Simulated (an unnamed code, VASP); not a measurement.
Two plane-wave programs on In2Se

The input INCAR:

```
SYSTEM = In2Se
PREC     = Accurate       ! precision mode
ENCUT    = 500            ! plane-wave cutoff, eV
EDIFF    = 1E-6           ! SCF threshold, eV
ISMEAR   = 0              ! smearing method
SIGMA    = 0.05           ! smearing width, eV
LREAL    = .FALSE.        ! projectors in reciprocal space
LASPH    = .TRUE.         ! aspherical terms in the spheres
NELM     = 120            ! most SCF steps
ALGO     = Normal         ! electronic algorithm
ISIF     = 2              ! what is computed and relaxed
LWAVE    = .FALSE.        ! write WAVECAR
LCHARG   = .TRUE.         ! write CHGCAR
GGA      = PE             ! functional
LELF     = .TRUE.         ! ELF
LVHAR    = .TRUE.       
NBANDS   = 23             ! bands
GGA_COMPAT= .FALSE.
```

The input KPOINTS:

```
regular mesh
0
G
  4 4 4
  0 0 0
```

File POSCAR:

```
In2Se
1.0
    0.0000000000      3.2850433668      3.2850433668
    3.2850433668      0.0000000000      3.2850433668
    3.2850433668      3.2850433668      0.0000000000
Se In
1 2
Direct
    0.0000000000      0.0000000000      0.0000000000
    0.2500000000      0.2500000000      0.2500000000
    0.7500000000      0.7500000000      0.7500000000
```

Input for the unnamed code:

```yaml
crystal:
  lattice:
    - [0.0, 3.2850433668, 3.2850433668]
    - [3.2850433668, 0.0, 3.2850433668]
    - [3.2850433668, 3.2850433668, 0.0]
  atoms:
    - { symbol: Se, position: [0.0, 0.0, 0.0] }
    - { symbol: In, position: [0.25, 0.25, 0.25] }
    - { symbol: In, position: [0.75, 0.75, 0.75] }
basis:
  ecutwfc: 420
kpoints:
  mp_grid: { grid: [4, 4, 4] }
hamiltonian:
  xc: pbe
scf:
  occupations: { method: gaussian, width: 0.05 }
output:
  forces: true
  stress: true
  eigenvalues: true
```

Alike in both runs: task single point; functional PBE; k mesh 4 × 4 × 4; occupations gaussian, width 0.05 eV; no spin polarisation.

|  | VASP | unnamed code |
| --- | --- | --- |
| version | VASP 6.6.1 | unnamed code |
| potentials or method | VASP PAW PBE potentials, release 64 (Se, In_d), cutoff 500 eV | scalar-relativistic, plane waves, PAW |
| valence electrons in the cell | 32 | 42 |

|  | VASP | unnamed code | unnamed code less VASP |
| --- | --- | --- | --- |
| gap on the k mesh at the Fermi level (eV) | none | none | - |
| pressure (GPa) | 19.8 | 19.8 | -0.05 |

A gap of «none» marks a metal or a gap that the smearing closes. VASP's potentials hold 32 valence electrons a cell and the unnamed code's 42, so a difference there can come from the potentials and not from the codes.

The k mesh is coarse, so the values compare programs but aren't converged.

How long it took:

- unnamed code: 2.6 s of wall time on 1 thread (processor not recorded), started by `dft run input.yaml --threads 1 --pin off --max-ram 1228MiB --backend cpu --events-out ev --progress --plain --runs-dir out`.

Each run was timed once on a shared host, so it is rough. A run may also have computed things that aren't shown. The unnamed code was a development build.
